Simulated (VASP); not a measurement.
# MnO2 (Fm-3m) in VASP: single point with r2SCAN

Aim: the single point of MnO2 with r2SCAN.

Program: VASP 6.6.1. These are calculated values, not measurements. Logs are shortened: lines on timing, memory, paths and dates and some standing lists are left out, and cuts for length are marked.

**1. The cell of the first run**

Symmetry: Fm-3m, No. 225, cubic system. Conventional cell: a = 4.749 Å, b = 4.749 Å, c = 4.749 Å, α = 90.00°, β = 90.00°, γ = 90.00°. Within 2.7 Å of Mn (site symmetry m-3m) lie 8 O at 2.06 Å. O (site symmetry -43m) has 4 Mn at 2.06 Å and 6 O at 2.37 Å within 2.7 Å.

**2. Single point, r2SCAN, collinear spin**

POSCAR reads:

```
MnO2
1.0
    0.0000000000      2.3744476296      2.3744476296
    2.3744476296      0.0000000000      2.3744476296
    2.3744476296      2.3744476296      0.0000000000
Mn O
1 2
Direct
    0.0000000000      0.0000000000      0.0000000000
    0.2500000000      0.2500000000      0.2500000000
    0.7500000000      0.7500000000      0.7500000000
```

INCAR.step1 reads:

```
  PREC = Accurate
  ENCUT = 660
  ISMEAR = 0
  SIGMA = 0.1
  LREAL = False
  LASPH = True
  NELM = 200
  ISPIN = 2
  MAGMOM = 3.41 -0.25 -0.25
  LMAXMIX = 4
  NBANDS = 24
  GGA = PE
  ALGO = Normal
  EDIFF = 1E-5
  LWAVE = True
  LCHARG = False
  GGA_COMPAT = False
```

INCAR.step2 reads:

```
  PREC = Accurate
  ENCUT = 660
  EDIFF = 1E-6
  ISMEAR = 0
  SIGMA = 0.1
  LREAL = False
  LASPH = True
  NELM = 200
  ALGO = Normal
  ISIF = 2
  LWAVE = False
  LCHARG = False
  ISPIN = 2
  MAGMOM = 3.41 -0.25 -0.25
  LORBIT = 11
  LMAXMIX = 4
  METAGGA = R2SCAN
  LMIXTAU = True
  NBANDS = 24
  ISTART = 1
  GGA_COMPAT = False
```

KPOINTS reads:

```
Automatic mesh
0
Gamma
  16 16 16
```

Potentials or basis: VASP PAW PBE potentials, release 64 (Mn_pv, O).

The run is started by

```console
> cat potpaw_PBE.64/Mn_pv/POTCAR potpaw_PBE.64/O/POTCAR > POTCAR
> cp INCAR.step1 INCAR
> mpirun -np 1 vasp_std > vasp.out
> cp INCAR.step2 INCAR
> mpirun -np 1 vasp_std > vasp.out
```

OUTCAR:

```text
PREC = Accurate
   ENCUT = 660
   EDIFF = 1E-6
   ISMEAR = 0
   LREAL = False
   LASPH = True
   NELM = 200
   ISIF = 2
   ISPIN = 2
   LORBIT = 11
   METAGGA = R2SCAN
   ISTART = 1

 ion  position               nearest neighbor table
   1  0.000  0.000  0.000-   3 2.06   3 2.06   3 2.06   2 2.06   2 2.06   2 2.06   3 2.06   2 2.06

   2  0.250  0.250  0.250-   1 2.06   1 2.06   1 2.06   1 2.06
   3  0.750  0.750  0.750-   1 2.06   1 2.06   1 2.06   1 2.06

  LATTYP: Found a face centered cubic cell.
 ALAT       =     4.7488952592

  Lattice vectors:

 A1 = (   0.0000000000,   2.3744476296,   2.3744476296)
 A2 = (   2.3744476296,   0.0000000000,   2.3744476296)
 A3 = (   2.3744476296,   2.3744476296,   0.0000000000)

Analysis of symmetry for initial positions (statically):
=====================================================================
 Subroutine PRICEL returns:
 Original cell was already a primitive cell.

 Routine SETGRP: Setting up the symmetry group for a
 face centered cubic supercell.

 Subroutine GETGRP returns: Found 48 space group operations
 (whereof 48 operations were pure point group operations)
 out of a pool of 48 trial point group operations.

The static configuration has the point symmetry O_h .

Analysis of symmetry for dynamics (positions and initial velocities):
=====================================================================
 Subroutine PRICEL returns:
 Original cell was already a primitive cell.

 Routine SETGRP: Setting up the symmetry group for a
 face centered cubic supercell.

 Subroutine GETGRP returns: Found 48 space group operations
 (whereof 48 operations were pure point group operations)
 out of a pool of 48 trial point group operations.

The dynamic configuration has the point symmetry O_h .

Analysis of structural, dynamic, and magnetic symmetry:
=====================================================================
 Subroutine PRICEL returns:
 Original cell was already a primitive cell.

 Routine SETGRP: Setting up the symmetry group for a
 face centered cubic supercell.

 Subroutine GETGRP returns: Found 48 space group operations
 (whereof 48 operations were pure point group operations)
 out of a pool of 48 trial point group operations.

The overall configuration has the point symmetry O_h .

 Subroutine INISYM returns: Found 48 space group operations
 (whereof 48 operations are pure point group operations),
 and found     1 'primitive' translations

----------------------------------------------------------------------------------------

[... 114 lines left out ...]
     AMIX_MAG =   1.60;   BMIX_MAG =  1.00
  volume/ion in A,a.u.               =       8.92        60.23
  Fermi-wavevector in a.u.,A,eV,Ry     =   1.600107  3.023763 34.835554  2.560341
  Thomas-Fermi vector in A             =   2.697294
   LORBIT       =     11    0 simple, 1 ext, 2 COOP (PROOUT), +10 PAW based schemes
   METAGGA = R2SCAN    functional components
   LHFCALC =     F    Hartree Fock is set to
   AEXX    =    0.0000 exact exchange contribution
   IVDW    =     0    specifies the selected vdW correction
   LEPSILON=     F    determine dielectric tensor
   LRPA    =     F    only Hartree local field effects (RPA)
 spin polarized calculation
 Gauss-broadening in eV      SIGMA  =   0.10
  energy-cutoff  :      660.00
  volume of cell :       26.77
 maximum number of plane-waves:      1056
   NGX = 13   NGY = 13   NGZ = 13

 number of electron      24.9999992 magnetization       2.9999999

 Free energy of the ion-electron system (eV)
  ---------------------------------------------------
  ext. energy  EPLUGINS =         0.00000000
  ---------------------------------------------------
  free energy    TOTEN  =       -31.27366974 eV

  energy without entropy =      -31.26901732  energy(sigma->0) =      -31.27134353

 E-fermi :   6.6389     XC(G=0): -13.2073

 val. band max:        6.6360225115   @ k =   0.3750   0.3750   0.0000
 cond. band min:       6.6458841372   @ k =   0.2500   0.1250   0.0000
 fundamental gap:      0.0098616257
 Fermi energy:         6.6388912841

 spin component 1

 k-point     1 :       0.0000    0.0000    0.0000
  band No.  band energies     occupation
      1     -46.9647      1.00000
      2     -46.9647      1.00000
      3     -46.9647      1.00000
      4     -15.2137      1.00000
      5     -10.8159      1.00000
      6      -0.8798      1.00000
[... 637 lines left out ...]
     23      27.8639      0.00000
     24      29.4325      0.00000

 [... further k-points ...]

 spin component 2

 k-point     1 :       0.0000    0.0000    0.0000
  band No.  band energies     occupation
      1     -41.9636      1.00000
      2     -41.9636      1.00000
      3     -41.9636      1.00000
      4     -15.6224      1.00000
      5     -11.4366      1.00000
      6      -0.1833      1.00000
[... 637 lines left out ...]
     23      29.4204      0.00000
     24      36.5395      0.00000

 [... further k-points ...]
[... 5 lines left out ...]
  --------------------------------------------------------------------------------------
  -------------------------------------------------------------------------------------
  Total        0.0490231      0.0490231      0.0490231      0.0000000      0.0000000     -0.0000000
  in kB        2.9335511      2.9335511      2.9335511      0.0000000      0.0000000     -0.0000000
  external PRESSURE =       2.9335511 kB  Pullay stress =       0.0000000 kB

 VOLUME and BASIS-vectors are now :
 -----------------------------------------------------------------------------
  energy-cutoff  :      660.00
  volume of cell :       26.77
      direct lattice vectors                 reciprocal lattice vectors
     0.000000000  2.374447630  2.374447630    -0.210575291  0.210575291  0.210575291
     2.374447630  0.000000000  2.374447630     0.210575291 -0.210575291  0.210575291
     2.374447630  2.374447630  0.000000000     0.210575291  0.210575291 -0.210575291

 POSITION                                       TOTAL-FORCE (eV/Angst)
 -----------------------------------------------------------------------------------
      0.00000      0.00000      0.00000        -0.000000     -0.000000     -0.000000
      1.18722      1.18722      1.18722        -0.000000      0.000000     -0.000000
      3.56167      3.56167      3.56167         0.000000     -0.000000      0.000000
 -----------------------------------------------------------------------------------
    total drift:                               -0.000000     -0.000000      0.000000

  FREE ENERGIE OF THE ION-ELECTRON SYSTEM (eV)
  ---------------------------------------------------
  free  energy   TOTEN  =       -31.2736697438 eV

  energy  without entropy=      -31.2690173163  energy(sigma->0) =      -31.27134353

 total charge

# of ion       s       p       d       tot
------------------------------------------
    1        0.297   6.326   4.756  11.379
    2        1.600   3.404   0.000   5.004
    3        1.600   3.404   0.000   5.004
--------------------------------------------------
tot          3.498  13.134   4.756  21.387

 magnetization (x)

# of ion       s       p       d       tot
------------------------------------------
    1        0.029   0.048   3.381   3.457
    2        0.013  -0.264   0.000  -0.251
    3        0.013  -0.264   0.000  -0.251
--------------------------------------------------
tot          0.054  -0.480   3.381   2.954
```

OSZICAR.step1:

```text
N       E                     dE             d eps       ncg     rms          rms(c)
DAV:   1     0.267440822352E+03    0.26744E+03   -0.15565E+04 13952   0.145E+03
DAV:   2    -0.153886265917E+02   -0.28283E+03   -0.26350E+03 15040   0.408E+02
DAV:   3    -0.309509358575E+02   -0.15562E+02   -0.15436E+02 16560   0.993E+01
DAV:   4    -0.310819995983E+02   -0.13106E+00   -0.13104E+00 15344   0.944E+00
DAV:   5    -0.310831598562E+02   -0.11603E-02   -0.11602E-02 16712   0.878E-01    0.260E+01
DAV:   6    -0.342144761299E+02   -0.31313E+01   -0.16247E+02 16696   0.725E+01    0.487E+01
DAV:   7    -0.237673912883E+02    0.10447E+02   -0.12434E+02 15496   0.780E+01    0.127E+01
DAV:   8    -0.226268133411E+02    0.11406E+01   -0.41561E+00 15008   0.142E+01    0.595E+00
DAV:   9    -0.225761708113E+02    0.50643E-01   -0.13169E+00 18328   0.748E+00    0.263E+00
DAV:  10    -0.226014242121E+02   -0.25253E-01   -0.20574E-01 16928   0.296E+00    0.174E+00
DAV:  11    -0.226048512236E+02   -0.34270E-02   -0.15152E-02 15344   0.794E-01    0.107E+00
DAV:  12    -0.226001660441E+02    0.46852E-02   -0.30926E-02 15416   0.143E+00    0.284E-01
DAV:  13    -0.226002170732E+02   -0.51029E-04   -0.26061E-03 16720   0.375E-01    0.118E-01
DAV:  14    -0.226002385356E+02   -0.21462E-04   -0.20207E-04 15312   0.956E-02    0.114E-01
DAV:  15    -0.226002492941E+02   -0.10758E-04   -0.18025E-04 14928   0.113E-01    0.370E-02
DAV:  16    -0.226002495907E+02   -0.29657E-06   -0.98111E-06  8632   0.230E-02
   1 F= -.22600250E+02 E0= -.22597839E+02  d E =-.482046E-02  mag=     3.0010
```

It took 23 min on 1 thread of Oxide Virtual Turin-like, shared host; peak memory 0.28 GiB.

What came out:

```yaml
Free_energy: -31.2737 eV
Pressure: 0.3 GPa
Band_gap_on_the_k_mesh: zero (filled and empty bands overlap)
Net_moment: 3.00 μB per cell
Site_moments: Mn +3.46; O -0.25 μB
Valence_electrons_inside_the_program's_atomic_spheres: Mn 11.38; O 5.00
```

Caveat: the PAW data sets were made with another functional, which shifts forces and pressure a little; a cell with one magnetic atom can't hold antiferromagnetic order, which such compounds often take; semilocal functionals often make such compounds metallic where correlation or magnetic order opens a gap, which also shifts bond lengths.
